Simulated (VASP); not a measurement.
Set up this calculation in VASP 6.6.1, as the native input.

| Property | Result |
| --- | --- |
| Task | single point |
| Functional | r2SCAN |
| Dispersion | rVV10 |
| Potentials or basis | VASP PAW PBE potentials, release 64 (Zr_sv, Se, W_sv) |
| Cutoff | 440 eV |
| k mesh | 10 × 10 × 1 |
| Occupations | methfessel-paxton, width 0.1 eV |
| Spin | no spin polarisation |
| Dipole correction | yes |
| Further INCAR settings | ALGO = Normal; EDIFF = 1e-06; NBANDS = 53 |

The system is Zr5WSe2 (an interface model).

```
Zr Se W
1.0
     3.29859    0.00000    0.00000
    -1.64929    2.85666    0.00000
     0.00000    0.00000   30.59211
Zr Se W
5 2 1
Direct
  0.33333 0.66667 0.22882
  0.66667 0.33333 0.30599
  0.33333 0.66667 0.39080
  0.66667 0.33333 0.47317
  0.33333 0.66667 0.55284
  0.33333 0.66667 0.64483
  0.33333 0.66667 0.75451
  0.66667 0.33333 0.70011
```

These files were run (other wordings do the same):

POSCAR

```
Zr5WSe2
1.0
    3.2985856476      0.0000000000      0.0000000000
   -1.6492928238      2.8566589673      0.0000000000
    0.0000000000      0.0000000000     30.5921072101
Zr Se W
5 2 1
Direct
    0.3333333333      0.6666666667      0.2288171897
    0.6666666667      0.3333333333      0.3059935704
    0.3333333333      0.6666666667      0.3907996304
    0.6666666667      0.3333333333      0.4731670298
    0.3333333333      0.6666666667      0.5528440178
    0.3333333333      0.6666666667      0.6448339897
    0.3333333333      0.6666666667      0.7545086308
    0.6666666667      0.3333333333      0.7001066448
```

INCAR.step1

```
SYSTEM = Zr5WSe2
PREC = Accurate
ENCUT = 440
ISMEAR = 1
SIGMA = 0.1
LREAL = .FALSE.
LASPH = .TRUE.
NELM = 120
LDIPOL = .TRUE.
IDIPOL = 3
DIPOL = 0.5 0.5 0.506
NBANDS = 53
GGA = PE
ALGO = Normal
EDIFF = 1E-5
LWAVE = .TRUE.
LCHARG = .FALSE.
GGA_COMPAT = .FALSE.
NELMDL = -8
```

INCAR.step2

```
SYSTEM = Zr5WSe2
PREC = Accurate
ENCUT = 440
EDIFF = 1E-6
ISMEAR = 1
SIGMA = 0.1
LREAL = .FALSE.
LASPH = .TRUE.
NELM = 120
ALGO = Normal
ISIF = 2
LWAVE = .FALSE.
LCHARG = .FALSE.
LDIPOL = .TRUE.
IDIPOL = 3
DIPOL = 0.5 0.5 0.506
METAGGA = R2SCAN
LMIXTAU = .TRUE.
LUSE_VDW = .TRUE.
IVDW_NL = 2
BPARAM = 11.95
CPARAM = 0.0093
NBANDS = 53
ISTART = 1
GGA_COMPAT = .FALSE.
```

KPOINTS

```
Automatic mesh
0
G
  10 10 1
  0 0 0
```

Potentials or basis: VASP PAW PBE potentials, release 64 (Zr_sv, Se, W_sv).

Command:

```console
$ cat potpaw_PBE.64/Zr_sv/POTCAR potpaw_PBE.64/Se/POTCAR potpaw_PBE.64/W_sv/POTCAR > POTCAR
$ cp INCAR.step1 INCAR
$ mpirun -np 1 vasp_std > vasp.out
$ cp INCAR.step2 INCAR
$ mpirun -np 1 vasp_std > vasp.out
```

Results of the run:

| Property | Result |
| --- | --- |
| Largest force | 0.067 eV/Å |
| Band gap on the k mesh | zero (bands 43 and 44 overlap by 1.23 eV) |

Caveat: the PAW data sets were made with another functional, which shifts forces and pressure a little; spin-orbit coupling is left out, which moves the levels of the heavy elements.

Run time: 46 min on 1 thread of Oxide Virtual Turin-like Processor, on a shared host, peak memory 0.86 GiB.
